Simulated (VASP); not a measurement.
# CsRh3 (Im-3m) in VASP: a series of runs

The runs below take CsRh3 through relaxation of cell and atoms, single point, with PBE.

All numbers are computed with VASP 6.6.1; they aren't measurements. Logs are shortened: lines on timing, memory, paths and dates and some standing lists are left out, and cuts for length are marked.

### 1 The cell of the first run

The structure is cubic, space group Im-3m (No. 229). The conventional cell has a = 5.755 Å, b = 5.755 Å, c = 5.755 Å, α = 90.00°, β = 90.00°, γ = 90.00°. Cs (site symmetry m-3m) has 6 Rh at 2.88 Å within 3.8 Å. Rh (site symmetry 4/mmm) has 2 Cs at 2.88 Å and 4 Rh at 2.88 Å within 3.8 Å.

The cell was generated, and may not be a known phase.

### 2 Relaxation of cell and atoms, PBE

INCAR

```
SYSTEM = CsRh3
ALGO = Normal
EDIFF = 1E-7
EDIFFG = -0.04
ENCUT = 500
GGA = PE
GGA_COMPAT = .FALSE.
IBRION = 2
ISIF = 3
ISMEAR = 0
LASPH = .TRUE.
LCHARG = .FALSE.
LREAL = .FALSE.
LWAVE = .FALSE.
NELM = 120
NELMIN = 4
NSW = 90
PREC = Accurate
SIGMA = 0.1
```

KPOINTS

```
k-points
0
G
  4 4 4
  0 0 0
```

POSCAR

```
CsRh3
1.0
   -2.8776179200      2.8776179200      2.8776179200
    2.8776179200     -2.8776179200      2.8776179200
    2.8776179200      2.8776179200     -2.8776179200
Cs Rh
1 3
Direct
    0.0000000000      0.0000000000      0.0000000000
    0.0000000000      0.5000000000      0.5000000000
    0.5000000000      0.0000000000      0.5000000000
    0.5000000000      0.5000000000      0.0000000000
```

Potentials or basis: VASP PAW PBE potentials, release 64 (Cs_sv, Rh_pv).

The run is started by

```bash
$ cat potpaw_PBE.64/Cs_sv/POTCAR potpaw_PBE.64/Rh_pv/POTCAR > POTCAR
$ mpirun -np 1 vasp_std > vasp.out
```

OUTCAR:

```text
SYSTEM = CsRh3
   EDIFF = 1E-7
   EDIFFG = -0.04
   ENCUT = 500
   GGA = PE
   IBRION = 2
   ISIF = 3
   ISMEAR = 0
   LASPH = .TRUE.
   LREAL = .FALSE.
   NELM = 120
   NELMIN = 4
   NSW = 90
   PREC = Accurate

 ion  position               nearest neighbor table
   1  0.000  0.000  0.000-   2 2.88   3 2.88   4 2.88   2 2.88   3 2.88   4 2.88
   2  0.000  0.500  0.500-   1 2.88   3 2.88   4 2.88   1 2.88   4 2.88   3 2.88
   3  0.500  0.000  0.500-   1 2.88   2 2.88   4 2.88   4 2.88   1 2.88   2 2.88
   4  0.500  0.500  0.000-   1 2.88   2 2.88   3 2.88   3 2.88   2 2.88   1 2.88

  LATTYP: Found a body centered cubic cell.
 ALAT       =     5.7552358400

  Lattice vectors:

 A1 = (  -2.8776179200,   2.8776179200,   2.8776179200)
 A2 = (   2.8776179200,  -2.8776179200,   2.8776179200)
 A3 = (   2.8776179200,   2.8776179200,  -2.8776179200)

Analysis of symmetry for initial positions (statically):
=====================================================================
 Subroutine PRICEL returns:
 Original cell was already a primitive cell.

 Routine SETGRP: Setting up the symmetry group for a
 body centered cubic supercell.

 Subroutine GETGRP returns: Found 48 space group operations
 (whereof 48 operations were pure point group operations)
 out of a pool of 48 trial point group operations.

The static configuration has the point symmetry O_h .

Analysis of symmetry for dynamics (positions and initial velocities):
=====================================================================
 Subroutine PRICEL returns:
 Original cell was already a primitive cell.

 Routine SETGRP: Setting up the symmetry group for a
 body centered cubic supercell.

 Subroutine GETGRP returns: Found 48 space group operations
 (whereof 48 operations were pure point group operations)
 out of a pool of 48 trial point group operations.

The dynamic configuration has the point symmetry O_h .

 Subroutine INISYM returns: Found 48 space group operations
 (whereof 48 operations are pure point group operations),
 and found     1 'primitive' translations

----------------------------------------------------------------------------------------

                                     Primitive cell

  volume of cell :      95.3146

  direct lattice vectors                    reciprocal lattice vectors
    -2.877617920  2.877617920  2.877617920     0.000000000  0.173754826  0.173754826
     2.877617920 -2.877617920  2.877617920     0.173754826  0.000000000  0.173754826
     2.877617920  2.877617920 -2.877617920     0.173754826  0.173754826  0.000000000

  length of vectors
     4.984180442  4.984180442  4.984180442     0.245726431  0.245726431  0.245726431

  position of ions in fractional coordinates (direct lattice)
     0.000000000  0.000000000  0.000000000
     0.000000000  0.500000000  0.500000000
     0.500000000  0.000000000  0.500000000
     0.500000000  0.500000000  0.000000000

  ion indices of the primitive-cell ions
   primitive index   ion index
                 1           1
                 2           2
                 3           3
                 4           4

----------------------------------------------------------------------------------------

 KPOINTS: k-points

Automatic generation of k-mesh.
 Grid dimensions read from file:
 generate k-points for:    4    4    4

 Generating k-lattice:

  Cartesian coordinates                     Fractional coordinates (reciprocal lattice)
     0.000000000  0.043438706  0.043438706     0.250000000  0.000000000  0.000000000
     0.043438706  0.000000000  0.043438706     0.000000000  0.250000000  0.000000000
     0.043438706  0.043438706  0.000000000     0.000000000  0.000000000  0.250000000

  Length of vectors
     0.061431608  0.061431608  0.061431608

  Shift w.r.t. Gamma in fractional coordinates (k-lattice)
     0.000000000  0.000000000  0.000000000

 Subroutine IBZKPT returns following result:
 ===========================================

 Found      8 irreducible k-points:

 Following reciprocal coordinates:
            Coordinates               Weight
  0.000000  0.000000  0.000000      1.000000
  0.250000  0.000000  0.000000     12.000000
  0.500000  0.000000  0.000000      6.000000
  0.250000  0.250000  0.000000     24.000000
  0.250000  0.250000  0.250000      2.000000
 -0.250000  0.250000  0.250000      6.000000
  0.500000  0.500000  0.250000     12.000000
  0.500000  0.500000  0.500000      1.000000
   k-points           NKPTS =      8   k-points in BZ     NKDIM =      8   number of bands    NBANDS=     32
   number of dos      NEDOS =    301   number of ions     NIONS =      4
   total plane-waves  NPLWV =  46656
   dimension x,y,z NGX =    36 NGY =   36 NGZ =   36
   dimension x,y,z NGXF=    72 NGYF=   72 NGZF=   72
   ions per type =               1   3
   NGX,Y,Z   is equivalent  to a cutoff of  12.01, 12.01, 12.01 a.u.
   NGXF,Y,Z  is equivalent  to a cutoff of  24.02, 24.02, 24.02 a.u.
 SYSTEM =  CsRh3
   PREC   = accura    normal or accurate (medium, high low for compatibility)
   ISTART =      0    job   : 0-new  1-cont  2-samecut
   ICHARG =      2    charge: 1-file 2-atom 10-const
   ISPIN  =      1    spin polarized calculation?
   LNONCOLLINEAR =      F non collinear calculations
   LSORBIT =      F    spin-orbit coupling
   LASPH  =      T    aspherical Exc in radial PAW
   ENCUT  =  500.0 eV  36.75 Ry    6.06 a.u.   9.09  9.09  9.09*2*pi/ulx,y,z
   NELM   =    120;   NELMIN=  4; NELMDL= -5     # of ELM steps
   EDIFF  = 0.1E-06   stopping-criterion for ELM
   LREAL  =      F    real-space projection
   EDIFFG = -.4E-01   stopping-criterion for IOM
   NSW    =     90    number of steps for IOM
   IBRION =      2    ionic relax: 0-MD 1-quasi-New 2-CG
   NFREE  =      1    steps in history (QN), initial steepest desc. (CG)
   ISIF   =      3    stress and relaxation
   ISYM   =      2    0-nonsym 1-usesym 2-fastsym
   POTIM  = 0.5000    time-step for ionic-motion
   TEBEG  =    0.0;   TEEND  =   0.0 temperature during run
   PSTRESS=    0.0 pullay stress
   NELECT =      54.0000    total number of electrons
   NUPDOWN=      -1.0000    fix difference up-down
   EMIN   =  10.00;   EMAX   =-10.00  energy-range for DOS
   EFERMI =   0.00;   METHOD = LEGACY
   ISMEAR =     0;   SIGMA  =   0.10  broadening in eV -4-tet -1-fermi 0-gaus
   EFERMI_NEDOS =   21; number of points for ismear=-14 and -15
   IALGO  =     38    algorithm
   IMIX   =      4    mixing-type and parameters
     AMIX     =   0.40;   BMIX     =  1.00
     AMIX_MAG =   1.60;   BMIX_MAG =  1.00
  volume/ion in A,a.u.               =      23.83       160.80
  Fermi-wavevector in a.u.,A,eV,Ry     =   1.354627  2.559873 24.966874  1.835013
  Thomas-Fermi vector in A             =   2.481782
   LORBIT       =      0    0 simple, 1 ext, 2 COOP (PROOUT), +10 PAW based schemes
   GGA     = PE    functional components
   LHFCALC =     F    Hartree Fock is set to
   AEXX    =    0.0000 exact exchange contribution
   IVDW    =     0    specifies the selected vdW correction
   LEPSILON=     F    determine dielectric tensor
   LRPA    =     F    only Hartree local field effects (RPA)
 conjugate gradient relaxation of ions
 non-spin polarized calculation
 Gauss-broadening in eV      SIGMA  =   0.10
  energy-cutoff  :      500.00
  volume of cell :       95.31
 maximum number of plane-waves:      2491
   NGX = 19   NGY = 19   NGZ = 19

--------------------------------------- Ionic step        1  -------------------------------------------

 number of electron      53.9999977 magnetization

 Free energy of the ion-electron system (eV)
  ---------------------------------------------------
  ext. energy  EPLUGINS =         0.00000000
  ---------------------------------------------------
  free energy    TOTEN  =       -16.45284057 eV

  energy without entropy =      -16.37126594  energy(sigma->0) =      -16.41205326

------------------------ aborting loop because EDIFF is reached ----------------------------------------

  FORCE on cell =-STRESS in cart. coord.  units (eV):
  Direction    XX          YY          ZZ          XY          YZ          ZX
  --------------------------------------------------------------------------------------
  -------------------------------------------------------------------------------------
  Total       -4.9207431     -4.9207431     -4.9207431     -0.0000000      0.0000000     -0.0000000
  in kB      -82.7145472    -82.7145472    -82.7145472     -0.0000000      0.0000000     -0.0000000
  external PRESSURE =     -82.7145472 kB  Pullay stress =       0.0000000 kB

 VOLUME and BASIS-vectors are now :
 -----------------------------------------------------------------------------
  energy-cutoff  :      500.00
  volume of cell :       95.31
      direct lattice vectors                 reciprocal lattice vectors
    -2.877617920  2.877617920  2.877617920     0.000000000  0.173754826  0.173754826
     2.877617920 -2.877617920  2.877617920     0.173754826  0.000000000  0.173754826
     2.877617920  2.877617920 -2.877617920     0.173754826  0.173754826  0.000000000
[... 39 lines left out ...]
 POSITION                                       TOTAL-FORCE (eV/Angst)
 -----------------------------------------------------------------------------------
      0.00000      5.41368      0.00000        -0.000000     -0.000000     -0.000000
      2.70684      0.00000      0.00000        -0.000000     -0.000000      0.000000
      2.70684      0.00000      2.70684         0.000000      0.000000      0.000000
      2.70684      2.70684      0.00000         0.000000     -0.000000     -0.000000
 -----------------------------------------------------------------------------------
    total drift:                                0.000000      0.000000     -0.000000

  FREE ENERGIE OF THE ION-ELECTRON SYSTEM (eV)
  ---------------------------------------------------
  free  energy   TOTEN  =       -16.8471793374 eV

  energy  without entropy=      -16.7614782498  energy(sigma->0) =      -16.80432879

--------------------------------------- Ionic step        3  -------------------------------------------

 number of electron      53.9999982 magnetization

 Free energy of the ion-electron system (eV)
  ---------------------------------------------------
  ext. energy  EPLUGINS =         0.00000000
  ---------------------------------------------------
  free energy    TOTEN  =       -16.86439537 eV

  energy without entropy =      -16.77737847  energy(sigma->0) =      -16.82088692

 E-fermi :   6.5501     XC(G=0): -11.6525

 val. band max:        6.5424141691   @ k =   0.2500   0.0000   0.0000
 cond. band min:       6.5515894238   @ k =   0.2500   0.2500   0.0000
 fundamental gap:      0.0091752547
 Fermi energy:         6.5500974168

 k-point     1 :       0.0000    0.0000    0.0000
  band No.  band energies     occupation
      1     -39.0880      2.00000
      2     -39.0880      2.00000
      3     -39.0880      2.00000
      4     -38.9354      2.00000
      5     -38.9354      2.00000
      6     -38.9354      2.00000
[... 291 lines left out ...]
 POSITION                                       TOTAL-FORCE (eV/Angst)
 -----------------------------------------------------------------------------------
      0.00000     -0.00000      0.00000         0.000000     -0.000000      0.000000
      2.73277      0.00000      0.00000        -0.000000     -0.000000      0.000000
      0.00000      2.73277      0.00000        -0.000000      0.000000     -0.000000
      0.00000      0.00000      2.73277         0.000000     -0.000000      0.000000
 -----------------------------------------------------------------------------------
    total drift:                                0.000000      0.000000     -0.000000

  FREE ENERGIE OF THE ION-ELECTRON SYSTEM (eV)
  ---------------------------------------------------
  free  energy   TOTEN  =       -16.8643953720 eV

  energy  without entropy=      -16.7773784707  energy(sigma->0) =      -16.82088692

 reached required accuracy - stopping structural energy minimisation
```

Wall time 1.9 min (1 thread of Intel Xeon 8481C, shared host); peak memory 0.21 GiB.

Results:

```yaml
Free_energy: -16.8644 eV
Relaxed_volume: 20.41 Å³/atom
Relaxed_cell: a = 4.733 Å, b = 4.733 Å, c = 4.733 Å, α = 109.47°, β = 109.47°, γ = 109.47°
Space_group_after_relaxing_to_0.1_Å: Im-3m (No. 229)
Energy_gained_by_relaxing: 102.9 meV/atom
Ionic_steps: 3
Pressure_after_relaxing: 0.0 GPa
Band_gap_on_the_k_mesh: zero (bands 27 and 28 overlap by 0.71 eV)
```

Step by step:
```tsv
step	energy change (eV)	largest force (eV/Å)	pressure (GPa)	volume (Å³)
1	0.0000	0.0000	-8.27	95.31
2	-0.3943	0.0000	2.44	79.33
3	-0.4116	0.0000	0.03	81.63
```

Final structure:
```
Cs Rh
1.0
    -2.73277    2.73277    2.73277
     2.73277   -2.73277    2.73277
     2.73277    2.73277   -2.73277
Cs Rh
1 3
Cartesian
  0.0000 0.0000 0.0000
  2.7328 0.0000 0.0000
  0.0000 2.7328 0.0000
  0.0000 0.0000 2.7328
```

Caveat: the k points lie up to 0.41 Å⁻¹ apart in the final cell, too coarse for converged energies and pressures of a metal; spin-orbit coupling is left out, which moves the levels of the heavy elements.

### 3 Single point, PBE

This run uses another cell than the first one, of 20.04 Å³/atom.

INCAR

```
SYSTEM = CsRh3
PREC = Accurate ; ENCUT = 500
EDIFF = 1E-6 ; ISMEAR = 0
SIGMA = 0.1 ; LREAL = .False.
LASPH = .True. ; NELM = 120
ALGO = Normal ; ISIF = 2
LWAVE = .False. ; LCHARG = .True.
GGA = PE ; LELF = .True.
LVHAR = .True. ; NBANDS = 35
GGA_COMPAT = .False.
```

KPOINTS

```
Automatic mesh
0
Gamma
  4 4 4
  0 0 0
```

POSCAR

```
CsRh3
1.0
   -2.7160732948      2.7160732948      2.7160732948
    2.7160732948     -2.7160732948      2.7160732948
    2.7160732948      2.7160732948     -2.7160732948
Cs Rh
1 3
Direct
    0.0000000000      0.0000000000      0.0000000000
    0.0000000000      0.5000000000      0.5000000000
    0.5000000000      0.0000000000      0.5000000000
    0.5000000000      0.5000000000      0.0000000000
```

Potentials or basis: VASP PAW PBE potentials, release 64 (Cs_sv, Rh_pv).

The run is started by

```bash
$ cat potpaw_PBE.64/Cs_sv/POTCAR potpaw_PBE.64/Rh_pv/POTCAR > POTCAR
$ mpirun -np 1 vasp_std > vasp.out
```

OUTCAR:

```text
SYSTEM = CsRh3
   PREC = Accurate
   ENCUT = 500
   EDIFF = 1E-6
   ISMEAR = 0
   LREAL = .False.
   LASPH = .True.
   NELM = 120
   ISIF = 2
   GGA = PE

 ion  position               nearest neighbor table
   1  0.000  0.000  0.000-   2 2.72   3 2.72   4 2.72   2 2.72   3 2.72   4 2.72
   2  0.000  0.500  0.500-   1 2.72   3 2.72   4 2.72   1 2.72   4 2.72   3 2.72
   3  0.500  0.000  0.500-   1 2.72   2 2.72   4 2.72   4 2.72   1 2.72   2 2.72
   4  0.500  0.500  0.000-   1 2.72   2 2.72   3 2.72   3 2.72   2 2.72   1 2.72

  LATTYP: Found a body centered cubic cell.
 ALAT       =     5.4321465896

[... 483 lines left out ...]
  --------------------------------------------------------------------------------------
  -------------------------------------------------------------------------------------
  Total        0.8024364      0.8024364      0.8024364      0.0000000      0.0000000     -0.0000000
  in kB       16.0411954     16.0411954     16.0411954      0.0000000      0.0000000     -0.0000000
  external PRESSURE =      16.0411954 kB  Pullay stress =       0.0000000 kB

 VOLUME and BASIS-vectors are now :
 -----------------------------------------------------------------------------
  energy-cutoff  :      500.00
  volume of cell :       80.15
      direct lattice vectors                 reciprocal lattice vectors
    -2.716073295  2.716073295  2.716073295     0.000000000  0.184089288  0.184089288
     2.716073295 -2.716073295  2.716073295     0.184089288  0.000000000  0.184089288
     2.716073295  2.716073295 -2.716073295     0.184089288  0.184089288  0.000000000

 POSITION                                       TOTAL-FORCE (eV/Angst)
 -----------------------------------------------------------------------------------
      0.00000      0.00000      0.00000         0.000000     -0.000000     -0.000000
      2.71607      0.00000      0.00000        -0.000000     -0.000000      0.000000
      0.00000      2.71607      0.00000         0.000000     -0.000000     -0.000000
      0.00000      0.00000      2.71607        -0.000000      0.000000      0.000000
 -----------------------------------------------------------------------------------
    total drift:                                0.000000      0.000000     -0.000000

  FREE ENERGIE OF THE ION-ELECTRON SYSTEM (eV)
  ---------------------------------------------------
  free  energy   TOTEN  =       -16.8501595059 eV

  energy  without entropy=      -16.7637726369  energy(sigma->0) =      -16.80696607
```

OSZICAR:

```text
N       E                     dE             d eps       ncg     rms          rms(c)
DAV:   1     0.615241058409E+03    0.61524E+03   -0.32610E+04   568   0.160E+03
DAV:   2     0.701644613910E+01   -0.60822E+03   -0.59285E+03   613   0.484E+02
DAV:   3    -0.170686324140E+02   -0.24085E+02   -0.23563E+02   638   0.959E+01
DAV:   4    -0.174120365867E+02   -0.34340E+00   -0.34272E+00   607   0.114E+01
DAV:   5    -0.174157226516E+02   -0.36861E-02   -0.36854E-02   616   0.126E+00    0.884E+00
DAV:   6    -0.169223399233E+02    0.49338E+00   -0.10672E+00   597   0.670E+00    0.418E+00
DAV:   7    -0.168603529017E+02    0.61987E-01   -0.24783E-01   572   0.174E+00    0.189E+00
DAV:   8    -0.168513668298E+02    0.89861E-02   -0.68364E-02   596   0.152E+00    0.806E-01
DAV:   9    -0.168502365432E+02    0.11303E-02   -0.38287E-03   603   0.419E-01    0.211E-01
DAV:  10    -0.168501623599E+02    0.74183E-04   -0.44857E-04   612   0.127E-01    0.388E-02
DAV:  11    -0.168501601394E+02    0.22205E-05   -0.55318E-05   590   0.456E-02    0.102E-02
DAV:  12    -0.168501595059E+02    0.63349E-06   -0.54314E-06   535   0.148E-02
   1 F= -.16850160E+02 E0= -.16806966E+02  d E =-.863869E-01
```

Wall time 24 s (1 thread of AMD EPYC (Zen 3), shared host); peak memory 0.18 GiB.

What came out:

```yaml
Free_energy: -16.8502 eV
Pressure: 1.6 GPa
Band_gap_on_the_k_mesh: zero (bands 27 and 28 overlap by 0.73 eV)
```

Caveat: the k points lie up to 0.41 Å⁻¹ apart, too coarse for converged energies and pressures of a metal; spin-orbit coupling is left out, which moves the levels of the heavy elements.
